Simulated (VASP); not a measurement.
Crystal: Mg2Zn3O.

```
CELL_PARAMETERS angstrom
3.05000 0.00000 0.00000
0.00000 3.05000 0.00000
0.00000 0.00000 17.80000
ATOMIC_POSITIONS crystal
Mg 0.50000 0.00000 0.82300
Mg 0.50000 0.00000 0.06000
Mg 0.00000 0.50000 0.17700
Mg 0.00000 0.50000 0.94000
Zn 0.00000 0.50000 0.73100
Zn 0.50000 0.00000 0.26900
Zn 0.00000 0.50000 0.36100
Zn 0.50000 0.00000 0.63900
Zn 0.00000 0.50000 0.54600
Zn 0.50000 0.00000 0.45400
O 0.50000 0.00000 0.94000
O 0.00000 0.50000 0.06000
```

```yaml
Program: VASP 6.6.1
Task: relaxation of cell and atoms
Functional: PBE
Potentials_or_basis: VASP PAW PBE potentials, release 64 (Mg, Zn, O)
Cutoff: 600 eV
k_mesh: 5 × 5 × 1
Occupations: gaussian, width 0.2 eV
Spin: no spin polarisation
```

At the start: pressure 3.6 GPa; volume 13.80 Å³/atom.

Problem. How do energy, volume and symmetry change on relaxing?

Solution. Over 13 steps the energy falls by 28.8 meV/atom and the volume is 14.45 Å³/atom (+4.7 %); space group P4/nmm (No. 129, to 0.1 Å) before and after.

The path:
```tsv
step	energy change (eV)	largest force (eV/Å)	pressure (GPa)	volume (Å³)
1	0.0000	0.4300	3.61	165.58
2	-0.1283	0.3325	-0.05	173.14
3	-0.1318	0.3502	-0.77	174.78
4	-0.1727	0.2219	-0.64	174.58
5	-0.2580	0.3518	-0.20	173.89
6	-0.0630	1.6705	2.44	172.11
7	-0.2632	0.5869	0.10	173.64
8	-0.2897	0.5577	0.16	173.59
9	-0.3130	0.4976	0.44	173.43
10	-0.3278	0.3338	0.10	173.94
11	-0.3399	0.1023	-0.50	174.93
12	-0.3435	0.0848	-0.24	174.22
13	-0.3453	0.0640	0.16	173.40
```

Final structure:
```cif
data_structure
_symmetry_space_group_name_H-M 'P 1'
_symmetry_Int_Tables_number 1
_cell_length_a 2.9858
_cell_length_b 2.9858
_cell_length_c 19.4511
_cell_angle_alpha 90.000
_cell_angle_beta 90.000
_cell_angle_gamma 90.000
_cell_volume 173.40
loop_
_atom_site_label
_atom_site_type_symbol
_atom_site_fract_x
_atom_site_fract_y
_atom_site_fract_z
_atom_site_occupancy
Mg1 Mg 0.50000 0.00000 0.82268 1
Mg2 Mg 0.50000 0.00000 0.05531 1
Mg3 Mg 0.00000 0.50000 0.17732 1
Mg4 Mg 0.00000 0.50000 0.94469 1
Zn1 Zn 0.00000 0.50000 0.72507 1
Zn2 Zn 0.50000 0.00000 0.27493 1
Zn3 Zn 0.00000 0.50000 0.35917 1
Zn4 Zn 0.50000 0.00000 0.64083 1
Zn5 Zn 0.00000 0.50000 0.54620 1
Zn6 Zn 0.50000 0.00000 0.45380 1
O1 O 0.50000 0.00000 0.94468 1
O2 O 0.00000 0.50000 0.05532 1
```

Caveat: the k points lie up to 0.42 Å⁻¹ apart in the final cell, too coarse for converged energies and pressures of a metal; the relaxation stopped at a loose force limit of 0.08 eV/Å, so its end isn't a converged minimum.

Cost: the PBE cell relaxation behind this (12 atoms in its input) took 14 min of wall time on one MPI rank of Intel Xeon Platinum 8488C (Sapphire Rapids). Launch command: `mpirun -np 1 vasp_std > vasp.out`. The host was shared with other jobs.
